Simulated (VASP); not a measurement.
# TaC (v.bh) (Fm-3m) in VASP: density of states with PBE

Aim: the density of states of TaC (v.bh) with PBE.

Program: VASP 6.6.1. These are calculated values, not measurements. Logs are shortened: lines on timing, memory, paths and dates and some standing lists are left out, and cuts for length are marked.

### Step 1. The cell of the first run

Symmetry: Fm-3m, No. 225, cubic system. The conventional cell has a = 4.475 Å, b = 4.475 Å, c = 4.475 Å, α = 90.00°, β = 90.00°, γ = 90.00°. Within 3.0 Å of Ta (site symmetry m-3m) lie 6 C at 2.24 Å. Within 3.0 Å of C (site symmetry m-3m) lie 6 Ta at 2.24 Å.

### Step 2. Density of states, PBE

Input file POSCAR:

```
TaC
1.0
    0.0000000000      2.2376284818      2.2376284818
    2.2376284818      0.0000000000      2.2376284818
    2.2376284818      2.2376284818      0.0000000000
Ta C
1 1
Direct
    0.0000000000      0.0000000000      0.0000000000
    0.5000000000      0.5000000000      0.5000000000
```

Input file INCAR.step1:

```
SYSTEM = TaC
PREC = Accurate
ENCUT = 520
EDIFF = 1E-6
ISMEAR = 0
SIGMA = 0.1
LREAL = .False.
LASPH = .True.
NELM = 120
ALGO = Normal
ISIF = 2
LWAVE = .False.
LCHARG = .True.
LMAXMIX = 4
GGA = PE
NBANDS = 14
GGA_COMPAT = .False.
NEDOS = 2001
LORBIT = 11
```

Input file KPOINTS.step1:

```
Automatic mesh
0
Gamma
  16 16 16
  0 0 0
```

Input file INCAR.step2:

```
SYSTEM = TaC
PREC = Accurate
ENCUT = 520
EDIFF = 1E-6
ISMEAR = -5
SIGMA = 0.1
LREAL = .False.
LASPH = .True.
NELM = 120
ALGO = Normal
ISIF = 2
LWAVE = .False.
LCHARG = .False.
LMAXMIX = 4
GGA = PE
LORBIT = 10
NBANDS = 14
NEDOS = 1001
ICHARG = 11
GGA_COMPAT = .False.
```

Input file KPOINTS.step2:

```
Automatic mesh
0
Gamma
  24 24 24
  0 0 0
```

Potentials or basis: VASP PAW PBE potentials, release 64 (Ta_pv, C).

Started as:

```sh
> cat potpaw_PBE.64/Ta_pv/POTCAR potpaw_PBE.64/C/POTCAR > POTCAR
> cp INCAR.step1 INCAR
> cp KPOINTS.step1 KPOINTS
> mpirun -np 1 vasp_std > vasp.out
> cp INCAR.step2 INCAR
> cp KPOINTS.step2 KPOINTS
> mpirun -np 1 vasp_std > vasp.out
```

OUTCAR:

```text
SYSTEM = TaC
   PREC = Accurate
   ENCUT = 520
   EDIFF = 1E-6
   ISMEAR = -5
   LREAL = .False.
   LASPH = .True.
   NELM = 120
   ISIF = 2
   GGA = PE
   LORBIT = 10
   ICHARG = 11

 ion  position               nearest neighbor table
   1  0.000  0.000  0.000-   2 2.24   2 2.24   2 2.24   2 2.24   2 2.24   2 2.24
   2  0.500  0.500  0.500-   1 2.24   1 2.24   1 2.24   1 2.24   1 2.24   1 2.24

  LATTYP: Found a face centered cubic cell.
 ALAT       =     4.4752569636

  Lattice vectors:

 A1 = (   0.0000000000,   2.2376284818,   2.2376284818)
 A2 = (   2.2376284818,   0.0000000000,   2.2376284818)
 A3 = (   2.2376284818,   2.2376284818,   0.0000000000)

Analysis of symmetry for initial positions (statically):
=====================================================================
 Subroutine PRICEL returns:
 Original cell was already a primitive cell.

 Routine SETGRP: Setting up the symmetry group for a
 face centered cubic supercell.

 Subroutine GETGRP returns: Found 48 space group operations
 (whereof 48 operations were pure point group operations)
 out of a pool of 48 trial point group operations.

The static configuration has the point symmetry O_h .

Analysis of symmetry for dynamics (positions and initial velocities):
=====================================================================
 Subroutine PRICEL returns:
 Original cell was already a primitive cell.

 Routine SETGRP: Setting up the symmetry group for a
 face centered cubic supercell.

 Subroutine GETGRP returns: Found 48 space group operations
 (whereof 48 operations were pure point group operations)
 out of a pool of 48 trial point group operations.

The dynamic configuration has the point symmetry O_h .

 Subroutine INISYM returns: Found 48 space group operations
 (whereof 48 operations are pure point group operations),
 and found     1 'primitive' translations

----------------------------------------------------------------------------------------

                                     Primitive cell

  volume of cell :      22.4075

  direct lattice vectors                    reciprocal lattice vectors
     0.000000000  2.237628482  2.237628482    -0.223450856  0.223450856  0.223450856
     2.237628482  0.000000000  2.237628482     0.223450856 -0.223450856  0.223450856
     2.237628482  2.237628482  0.000000000     0.223450856  0.223450856 -0.223450856

  length of vectors
     3.164484547  3.164484547  3.164484547     0.387028236  0.387028236  0.387028236

  position of ions in fractional coordinates (direct lattice)
     0.000000000  0.000000000  0.000000000
     0.500000000  0.500000000  0.500000000

  ion indices of the primitive-cell ions
   primitive index   ion index
                 1           1
                 2           2

----------------------------------------------------------------------------------------

 KPOINTS: Automatic mesh

Automatic generation of k-mesh.
 Grid dimensions read from file:
 generate k-points for:   24   24   24

 Generating k-lattice:

  Cartesian coordinates                     Fractional coordinates (reciprocal lattice)
    -0.009310452  0.009310452  0.009310452     0.041666667  0.000000000  0.000000000
     0.009310452 -0.009310452  0.009310452     0.000000000  0.041666667  0.000000000
     0.009310452  0.009310452 -0.009310452     0.000000000  0.000000000  0.041666667

  Length of vectors
     0.016126176  0.016126176  0.016126176

  Shift w.r.t. Gamma in fractional coordinates (k-lattice)
     0.000000000  0.000000000  0.000000000

 TETIRR: Found   1864 inequivalent tetrahedra from    82944

 Subroutine IBZKPT returns following result:
 ===========================================

 Found    413 irreducible k-points:

 Following reciprocal coordinates:
            Coordinates               Weight
  0.000000  0.000000  0.000000      1.000000
  0.041667  0.000000  0.000000      8.000000
  0.083333  0.000000  0.000000      8.000000
  0.125000  0.000000  0.000000      8.000000
  0.166667  0.000000  0.000000      8.000000
  0.208333  0.000000  0.000000      8.000000
[... 16 lines left out ...]
  0.416667  0.041667  0.000000     24.000000
  0.458333  0.041667  0.000000     24.000000
 [... further k-points ...]
   k-points           NKPTS =    413   k-points in BZ     NKDIM =    413   number of bands    NBANDS=     14
   number of dos      NEDOS =   1001   number of ions     NIONS =      2
   total plane-waves  NPLWV =  13824
   dimension x,y,z NGX =    24 NGY =   24 NGZ =   24
   dimension x,y,z NGXF=    48 NGYF=   48 NGZF=   48
   ions per type =               1   1
   NGX,Y,Z   is equivalent  to a cutoff of  12.61, 12.61, 12.61 a.u.
   NGXF,Y,Z  is equivalent  to a cutoff of  25.22, 25.22, 25.22 a.u.
 SYSTEM =  TaC
   PREC   = accura    normal or accurate (medium, high low for compatibility)
   ISTART =      0    job   : 0-new  1-cont  2-samecut
   ICHARG =     11    charge: 1-file 2-atom 10-const
   ISPIN  =      1    spin polarized calculation?
   LNONCOLLINEAR =      F non collinear calculations
   LSORBIT =      F    spin-orbit coupling
   LASPH  =      T    aspherical Exc in radial PAW
   ENCUT  =  520.0 eV  38.22 Ry    6.18 a.u.   5.88  5.88  5.88*2*pi/ulx,y,z
   NELM   =    120;   NELMIN=  2; NELMDL=  0     # of ELM steps
   EDIFF  = 0.1E-05   stopping-criterion for ELM
   LREAL  =      F    real-space projection
   EDIFFG = 0.1E-04   stopping-criterion for IOM
   NSW    =      0    number of steps for IOM
   IBRION =     -1    ionic relax: 0-MD 1-quasi-New 2-CG
   NFREE  =      0    steps in history (QN), initial steepest desc. (CG)
   ISIF   =      2    stress and relaxation
   ISYM   =      2    0-nonsym 1-usesym 2-fastsym
   POTIM  = 0.5000    time-step for ionic-motion
   TEBEG  =    0.0;   TEEND  =   0.0 temperature during run
   PSTRESS=    0.0 pullay stress
   NELECT =      15.0000    total number of electrons
   NUPDOWN=      -1.0000    fix difference up-down
   EMIN   =  10.00;   EMAX   =-10.00  energy-range for DOS
   EFERMI =   0.00;   METHOD = LEGACY
   ISMEAR =    -5;   SIGMA  =   0.10  broadening in eV -4-tet -1-fermi 0-gaus
   EFERMI_NEDOS =   21; number of points for ismear=-14 and -15
   IALGO  =     38    algorithm
   IMIX   =      4    mixing-type and parameters
     AMIX     =   0.40;   BMIX     =  1.00
     AMIX_MAG =   1.60;   BMIX_MAG =  1.00
  volume/ion in A,a.u.               =      11.20        75.61
  Fermi-wavevector in a.u.,A,eV,Ry     =   1.432102  2.706280 27.904406  2.050916
  Thomas-Fermi vector in A             =   2.551766
   LORBIT       =     10    0 simple, 1 ext, 2 COOP (PROOUT), +10 PAW based schemes
   GGA     = PE    functional components
   LHFCALC =     F    Hartree Fock is set to
   AEXX    =    0.0000 exact exchange contribution
   IVDW    =     0    specifies the selected vdW correction
   LEPSILON=     F    determine dielectric tensor
   LRPA    =     F    only Hartree local field effects (RPA)
 non-spin polarized calculation
 Fermi weights with tetrahedron method with Bloechl corrections
  energy-cutoff  :      520.00
  volume of cell :       22.41
 maximum number of plane-waves:       620

 number of electron      14.9999999 magnetization

 Free energy of the ion-electron system (eV)
  ---------------------------------------------------
  ext. energy  EPLUGINS =         0.00000000
  ---------------------------------------------------
  free energy    TOTEN  =       -22.20213571 eV

  energy without entropy =      -22.20213571  energy(sigma->0) =      -22.20213571

 E-fermi :   8.2770     XC(G=0): -13.1322

 val. band max:        8.2530136502   @ k =   0.2083   0.0000   0.0000
 cond. band min:       8.2517519960   @ k =  -0.0417   0.0417   0.0000
 fundamental gap:     -0.0012616543
 Fermi energy:         8.2769878757

 k-point     1 :       0.0000    0.0000    0.0000
  band No.  band energies     occupation
      1     -26.8522      2.00000
      2     -26.8522      2.00000
      3     -26.8522      2.00000
      4      -6.4640      2.00000
      5       6.9499      2.00000
      6       6.9499      2.00000
      7       6.9499      2.00000
      8       7.7887      2.00000
      9       7.7887      2.00000
     10       7.7887      2.00000
     11       8.8976      0.00000
     12       8.8976      0.00000
     13      14.6768      0.00000
     14      18.2950      0.00000

 k-point     2 :       0.0417    0.0000    0.0000
  band No.  band energies     occupation
      1     -26.8645      2.00000
      2     -26.8534      2.00000
      3     -26.8534      2.00000
      4      -6.4157      2.00000
      5       6.6380      2.00000
      6       6.8639      2.00000
      7       6.8639      2.00000
      8       7.5266      2.00000
      9       7.5266      2.00000
     10       7.9930      2.35500
     11       9.3419      0.00000
     12       9.3419      0.00000
     13      14.7763      0.00000
     14      18.4189      0.00000

 k-point     3 :       0.0833    0.0000    0.0000
  band No.  band energies     occupation
      1     -26.9003      2.00000
      2     -26.8571      2.00000
      3     -26.8571      2.00000
      4      -6.2721      2.00000
      5       6.0302      2.00000
      6       6.4318      2.00000
      7       6.4318      2.00000
      8       7.4363      2.00000
      9       7.4363      2.00000
     10       8.2981      0.27534
     11      10.1510      0.00000
     12      10.1510      0.00000
     13      15.0564      0.00000
     14      18.7780      0.00000
[... 324 lines left out ...]
 k-point    23 :       0.4167    0.0417    0.0000
  band No.  band energies     occupation
      1     -27.4677      2.00000
      2     -26.9251      2.00000
      3     -26.9204      2.00000
      4      -2.9606      2.00000
      5       0.5555      2.00000
      6       3.0237      2.00000
      7       3.1457      2.00000
      8      10.0074      0.00000
      9      10.6262      0.00000
     10      11.0315      0.00000
     11      15.0682      0.00000
     12      16.6691      0.00000
     13      17.5000      0.00000
     14      21.1732      0.00000

 k-point    24 :       0.4583    0.0417    0.0000
  band No.  band energies     occupation
      1     -27.5058      2.00000
      2     -26.9273      2.00000
      3     -26.9270      2.00000
      4      -2.4807      2.00000
      5       0.0226      2.00000
      6       2.9090      2.00000
      7       2.9807      2.00000
      8      10.4523      0.00000
      9      10.8778      0.00000
     10      11.5055      0.00000
     11      14.3219      0.00000
     12      17.3453      0.00000
     13      17.9339      0.00000
     14      21.0084      0.00000

 [... further k-points ...]
[... 5 lines left out ...]
  --------------------------------------------------------------------------------------
  -------------------------------------------------------------------------------------
  Total        0.1110921      0.1110921      0.1110921     -0.0000000      0.0000000      0.0000000
  in kB        7.9432789      7.9432789      7.9432789     -0.0000000      0.0000000      0.0000000
  external PRESSURE =       7.9432789 kB  Pullay stress =       0.0000000 kB

 VOLUME and BASIS-vectors are now :
 -----------------------------------------------------------------------------
  energy-cutoff  :      520.00
  volume of cell :       22.41
      direct lattice vectors                 reciprocal lattice vectors
     0.000000000  2.237628482  2.237628482    -0.223450856  0.223450856  0.223450856
     2.237628482  0.000000000  2.237628482     0.223450856 -0.223450856  0.223450856
     2.237628482  2.237628482  0.000000000     0.223450856  0.223450856 -0.223450856

 POSITION                                       TOTAL-FORCE (eV/Angst)
 -----------------------------------------------------------------------------------
      0.00000      0.00000      0.00000        -0.000000      0.000000      0.000000
      2.23763      2.23763      2.23763         0.000000      0.000000      0.000000
 -----------------------------------------------------------------------------------
    total drift:                                0.000000     -0.000000     -0.000000

  FREE ENERGIE OF THE ION-ELECTRON SYSTEM (eV)
  ---------------------------------------------------
  free  energy   TOTEN  =       -22.2021357088 eV

  energy  without entropy=      -22.2021357088  energy(sigma->0) =      -22.20213571

 total charge

# of ion       s       p       d       tot
------------------------------------------
    1        0.298   6.266   2.370   8.933
    2        0.863   1.575   0.000   2.439
--------------------------------------------------
tot          1.162   7.841   2.370  11.372
```

Run time: 4.3 min. Hardware: 1 thread of Intel Xeon 8259CL, shared host; peak memory 0.25 GiB.

Results:

| Quantity | Value |
| --- | --- |
| Valence electrons inside the program's atomic spheres | Ta 8.93; C 2.44 |

Caveat: spin-orbit coupling is left out, which moves the levels of the heavy elements; tetrahedron occupations give inexact forces and stress in metals.
